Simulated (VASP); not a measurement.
# Al2Au (Fm-3m) in VASP: single point with LDA

Aim: the single point of Al2Au with LDA.

Program: VASP 6.6.1. These are calculated values, not measurements. Logs are shortened: lines on timing, memory, paths and dates and some standing lists are left out, and cuts for length are marked.

### 1 The cell of the first run

The structure is cubic, space group Fm-3m (No. 225). Conventional cell: a = 5.956 Å, b = 5.956 Å, c = 5.956 Å, α = 90.00°, β = 90.00°, γ = 90.00°. Within 3.4 Å of Al (site symmetry -43m) lie 4 Au at 2.58 Å and 6 Al at 2.98 Å. Within 3.4 Å of Au (site symmetry m-3m) lie 8 Al at 2.58 Å.

### 2 Single point, LDA

File INCAR:

```
SYSTEM = Al2Au
PREC = Accurate
ENCUT = 500
EDIFF = 1E-6
ISMEAR = 0
SIGMA = 0.05
LREAL = .FALSE.
LASPH = .TRUE.
NELM = 120
ALGO = Normal
ISIF = 2
LWAVE = .FALSE.
LCHARG = .FALSE.
NBANDS = 16
GGA_COMPAT = .FALSE.
```

File KPOINTS:

```
Automatic mesh
0
G
  13 13 13
  0 0 0
```

File POSCAR:

```
Al2Au
1.0
    4.2115870617      0.0000000000      0.0000000000
    2.1057935308      3.6473413856      0.0000000000
    2.1057935308      1.2157804619      3.4387464361
Al Au
2 1
Direct
    0.2500000000      0.2500000000      0.2500000000
    0.7500000000      0.7500000000      0.7500000000
    0.0000000000      0.0000000000      0.0000000000
```

Potentials or basis: VASP PAW LDA potentials, release 64 (Al, Au).

The run is started by

```sh
$ cat potpaw_LDA.64/Al/POTCAR potpaw_LDA.64/Au/POTCAR > POTCAR
$ mpirun -np 1 vasp_std > vasp.out
```

OUTCAR:

```text
SYSTEM = Al2Au
   PREC = Accurate
   ENCUT = 500
   EDIFF = 1E-6
   ISMEAR = 0
   LREAL = .FALSE.
   LASPH = .TRUE.
   NELM = 120
   ISIF = 2

 ion  position               nearest neighbor table
   1  0.250  0.250  0.250-   3 2.58   3 2.58   3 2.58   3 2.58   2 2.98   2 2.98   2 2.98   2 2.98
                             2 2.98   2 2.98
   2  0.750  0.750  0.750-   3 2.58   3 2.58   3 2.58   3 2.58   1 2.98   1 2.98   1 2.98   1 2.98
                             1 2.98   1 2.98
   3  0.000  0.000  0.000-   2 2.58   1 2.58   1 2.58   2 2.58   1 2.58   2 2.58   2 2.58   1 2.58

  LATTYP: Found a face centered cubic cell.
 ALAT       =     5.9560835416

  Lattice vectors:

 A1 = (   4.2115870617,   0.0000000000,   0.0000000000)
 A2 = (   2.1057935308,   3.6473413856,   0.0000000000)
 A3 = (   2.1057935308,   1.2157804619,   3.4387464361)

Analysis of symmetry for initial positions (statically):
=====================================================================
 Subroutine PRICEL returns:
 Original cell was already a primitive cell.

 Routine SETGRP: Setting up the symmetry group for a
 face centered cubic supercell.

 Subroutine GETGRP returns: Found 48 space group operations
 (whereof 48 operations were pure point group operations)
 out of a pool of 48 trial point group operations.

The static configuration has the point symmetry O_h .

Analysis of symmetry for dynamics (positions and initial velocities):
=====================================================================
 Subroutine PRICEL returns:
 Original cell was already a primitive cell.

 Routine SETGRP: Setting up the symmetry group for a
 face centered cubic supercell.

 Subroutine GETGRP returns: Found 48 space group operations
 (whereof 48 operations were pure point group operations)
 out of a pool of 48 trial point group operations.

The dynamic configuration has the point symmetry O_h .

 Subroutine INISYM returns: Found 48 space group operations
 (whereof 48 operations are pure point group operations),
 and found     1 'primitive' translations

----------------------------------------------------------------------------------------

                                     Primitive cell

  volume of cell :      52.8229

  direct lattice vectors                    reciprocal lattice vectors
     4.211587062  0.000000000  0.000000000     0.237440182 -0.137086153 -0.096934549
     2.105793531  3.647341386  0.000000000     0.000000000  0.274172306 -0.096934549
     2.105793531  1.215780462  3.438746436     0.000000000  0.000000000  0.290803646

  length of vectors
     4.211587062  4.211587062  4.211587062     0.290803646  0.290803646  0.290803646

  position of ions in fractional coordinates (direct lattice)
     0.250000000  0.250000000  0.250000000
     0.750000000  0.750000000  0.750000000
     0.000000000  0.000000000  0.000000000

  ion indices of the primitive-cell ions
   primitive index   ion index
                 1           1
                 2           2
                 3           3

----------------------------------------------------------------------------------------

 KPOINTS: Automatic mesh

Automatic generation of k-mesh.
 Grid dimensions read from file:
 generate k-points for:   13   13   13

 Generating k-lattice:

  Cartesian coordinates                     Fractional coordinates (reciprocal lattice)
     0.018264629 -0.010545089 -0.007456504     0.076923077  0.000000000  0.000000000
     0.000000000  0.021090177 -0.007456504     0.000000000  0.076923077  0.000000000
     0.000000000  0.000000000  0.022369511     0.000000000  0.000000000  0.076923077

  Length of vectors
     0.022369511  0.022369511  0.022369511

  Shift w.r.t. Gamma in fractional coordinates (k-lattice)
     0.000000000  0.000000000  0.000000000

 Subroutine IBZKPT returns following result:
 ===========================================

 Found     84 irreducible k-points:

 Following reciprocal coordinates:
            Coordinates               Weight
  0.000000  0.000000  0.000000      1.000000
  0.076923 -0.000000 -0.000000      8.000000
  0.153846  0.000000  0.000000      8.000000
  0.230769 -0.000000 -0.000000      8.000000
  0.307692  0.000000  0.000000      8.000000
  0.384615  0.000000 -0.000000      8.000000
[... 16 lines left out ...]
  0.384615  0.153846  0.000000     24.000000
  0.461538  0.153846 -0.000000     24.000000
 [... further k-points ...]
   k-points           NKPTS =     84   k-points in BZ     NKDIM =     84   number of bands    NBANDS=     16
   number of dos      NEDOS =    301   number of ions     NIONS =      3
   total plane-waves  NPLWV =  32768
   dimension x,y,z NGX =    32 NGY =   32 NGZ =   32
   dimension x,y,z NGXF=    64 NGYF=   64 NGZF=   64
   ions per type =               2   1
   NGX,Y,Z   is equivalent  to a cutoff of  12.63, 12.63, 12.63 a.u.
   NGXF,Y,Z  is equivalent  to a cutoff of  25.26, 25.26, 25.26 a.u.
 SYSTEM =  Al2Au
   PREC   = accura    normal or accurate (medium, high low for compatibility)
   ISTART =      0    job   : 0-new  1-cont  2-samecut
   ICHARG =      2    charge: 1-file 2-atom 10-const
   ISPIN  =      1    spin polarized calculation?
   LNONCOLLINEAR =      F non collinear calculations
   LSORBIT =      F    spin-orbit coupling
   LASPH  =      T    aspherical Exc in radial PAW
   ENCUT  =  500.0 eV  36.75 Ry    6.06 a.u.   7.68  7.68  7.68*2*pi/ulx,y,z
   NELM   =    120;   NELMIN=  2; NELMDL= -5     # of ELM steps
   EDIFF  = 0.1E-05   stopping-criterion for ELM
   LREAL  =      F    real-space projection
   EDIFFG = 0.1E-04   stopping-criterion for IOM
   NSW    =      0    number of steps for IOM
   IBRION =     -1    ionic relax: 0-MD 1-quasi-New 2-CG
   NFREE  =      0    steps in history (QN), initial steepest desc. (CG)
   ISIF   =      2    stress and relaxation
   ISYM   =      2    0-nonsym 1-usesym 2-fastsym
   POTIM  = 0.5000    time-step for ionic-motion
   TEBEG  =    0.0;   TEEND  =   0.0 temperature during run
   PSTRESS=    0.0 pullay stress
   NELECT =      17.0000    total number of electrons
   NUPDOWN=      -1.0000    fix difference up-down
   EMIN   =  10.00;   EMAX   =-10.00  energy-range for DOS
   EFERMI =   0.00;   METHOD = LEGACY
   ISMEAR =     0;   SIGMA  =   0.05  broadening in eV -4-tet -1-fermi 0-gaus
   EFERMI_NEDOS =   21; number of points for ismear=-14 and -15
   IALGO  =     38    algorithm
   IMIX   =      4    mixing-type and parameters
     AMIX     =   0.40;   BMIX     =  1.00
     AMIX_MAG =   1.60;   BMIX_MAG =  1.00
  volume/ion in A,a.u.               =      17.61       118.82
  Fermi-wavevector in a.u.,A,eV,Ry     =   1.121890  2.120065 17.124804  1.258638
  Thomas-Fermi vector in A             =   2.258547
   LORBIT       =      0    0 simple, 1 ext, 2 COOP (PROOUT), +10 PAW based schemes
   GGA     = CA    functional components
   LHFCALC =     F    Hartree Fock is set to
   AEXX    =    0.0000 exact exchange contribution
   IVDW    =     0    specifies the selected vdW correction
   LEPSILON=     F    determine dielectric tensor
   LRPA    =     F    only Hartree local field effects (RPA)
 non-spin polarized calculation
 Gauss-broadening in eV      SIGMA  =   0.05
  energy-cutoff  :      500.00
  volume of cell :       52.82
 maximum number of plane-waves:      1363
   NGX = 15   NGY = 15   NGZ = 15

 number of electron      17.0000000 magnetization

 Free energy of the ion-electron system (eV)
  ---------------------------------------------------
  ext. energy  EPLUGINS =         0.00000000
  ---------------------------------------------------
  free energy    TOTEN  =       -14.29250665 eV

  energy without entropy =      -14.29160602  energy(sigma->0) =      -14.29205633

 E-fermi :   7.8489     XC(G=0): -10.8118

 val. band max:        7.8128825933   @ k =   0.3846   0.2308   0.0769
 cond. band min:       7.8774929931   @ k =   0.4615   0.0769  -0.0000
 fundamental gap:      0.0646103997
 Fermi energy:         7.8488720229

 k-point     1 :       0.0000    0.0000    0.0000
  band No.  band energies     occupation
      1      -2.8530      2.00000
      2       1.1048      2.00000
      3       1.1048      2.00000
      4       1.1048      2.00000
      5       2.0950      2.00000
      6       2.0950      2.00000
[... 8 lines left out ...]
     15      13.6141      0.00000
     16      13.6141      0.00000

 k-point     2 :       0.0769   -0.0000   -0.0000
  band No.  band energies     occupation
      1      -2.7740      2.00000
      2       1.0787      2.00000
      3       1.1252      2.00000
      4       1.1252      2.00000
      5       2.0904      2.00000
      6       2.0904      2.00000
[... 8 lines left out ...]
     15      13.4047      0.00000
     16      13.4482      0.00000

 k-point     3 :       0.1538    0.0000    0.0000
  band No.  band energies     occupation
      1      -2.5405      2.00000
      2       1.0114      2.00000
      3       1.1796      2.00000
      4       1.1796      2.00000
      5       2.0825      2.00000
      6       2.0825      2.00000
[... 8 lines left out ...]
     15      13.2902      0.00000
     16      13.5117      0.00000

 k-point     4 :       0.2308   -0.0000   -0.0000
  band No.  band energies     occupation
      1      -2.1662      2.00000
      2       0.9333      2.00000
      3       1.2484      2.00000
      4       1.2484      2.00000
      5       2.0873      2.00000
      6       2.0873      2.00000
[... 8 lines left out ...]
     15      14.0135      0.00000
     16      14.1985      0.00000
[... 324 lines left out ...]
 k-point    22 :       0.3077    0.1538   -0.0000
  band No.  band energies     occupation
      1      -1.7349      2.00000
      2       0.7850      2.00000
      3       1.3709      2.00000
      4       1.3806      2.00000
      5       1.9337      2.00000
      6       2.2200      2.00000
[... 8 lines left out ...]
     15      16.0577      0.00000
     16      16.0693      0.00000

 k-point    23 :       0.3846    0.1538    0.0000
  band No.  band energies     occupation
      1      -1.2319      2.00000
      2       0.7564      2.00000
      3       1.4011      2.00000
      4       1.4347      2.00000
      5       2.0179      2.00000
      6       2.2470      2.00000
[... 8 lines left out ...]
     15      16.8820      0.00000
     16      17.0681      0.00000

 k-point    24 :       0.4615    0.1538   -0.0000
  band No.  band energies     occupation
      1      -0.7560      2.00000
      2       0.8318      2.00000
      3       1.4163      2.00000
      4       1.4640      2.00000
      5       2.1685      2.00000
      6       2.2495      2.00000
[... 8 lines left out ...]
     15      17.2162      0.00000
     16      18.0007      0.00000

 [... further k-points ...]

------------------------ aborting loop because EDIFF is reached ----------------------------------------

  FORCE on cell =-STRESS in cart. coord.  units (eV):
  Direction    XX          YY          ZZ          XY          YZ          ZX
  --------------------------------------------------------------------------------------
  -------------------------------------------------------------------------------------
  Total        0.0627104      0.0627104      0.0627104     -0.0000000      0.0000000     -0.0000000
  in kB        1.9020763      1.9020763      1.9020763     -0.0000000      0.0000000     -0.0000000
  external PRESSURE =       1.9020763 kB  Pullay stress =       0.0000000 kB

 VOLUME and BASIS-vectors are now :
 -----------------------------------------------------------------------------
  energy-cutoff  :      500.00
  volume of cell :       52.82
      direct lattice vectors                 reciprocal lattice vectors
     4.211587062  0.000000000  0.000000000     0.237440182 -0.137086153 -0.096934549
     2.105793531  3.647341386  0.000000000     0.000000000  0.274172306 -0.096934549
     2.105793531  1.215780462  3.438746436     0.000000000  0.000000000  0.290803646

 POSITION                                       TOTAL-FORCE (eV/Angst)
 -----------------------------------------------------------------------------------
      2.10579      1.21578      0.85969         0.000000      0.000000      0.000000
      6.31738      3.64734      2.57906        -0.000000     -0.000000     -0.000000
      0.00000      0.00000      0.00000         0.000000     -0.000000      0.000000
 -----------------------------------------------------------------------------------
    total drift:                                0.000000      0.000000      0.000000

  FREE ENERGIE OF THE ION-ELECTRON SYSTEM (eV)
  ---------------------------------------------------
  free  energy   TOTEN  =       -14.2925066458 eV

  energy  without entropy=      -14.2916060227  energy(sigma->0) =      -14.29205633
```

It took 34 s on 1 thread of Intel Xeon 8481C, shared host; peak memory 0.2 GiB.

What came out:

| Property | Result |
| --- | --- |
| Free energy | -14.2925 eV |
| Pressure | 0.2 GPa |
| Band gap on the k mesh | zero (an odd number of electrons rules out a gap without spin polarisation) |

Caveat: spin-orbit coupling is left out, which moves the levels of the heavy elements.

The gap in the log of VASP goes by the Fermi energy; the results here count the filled bands.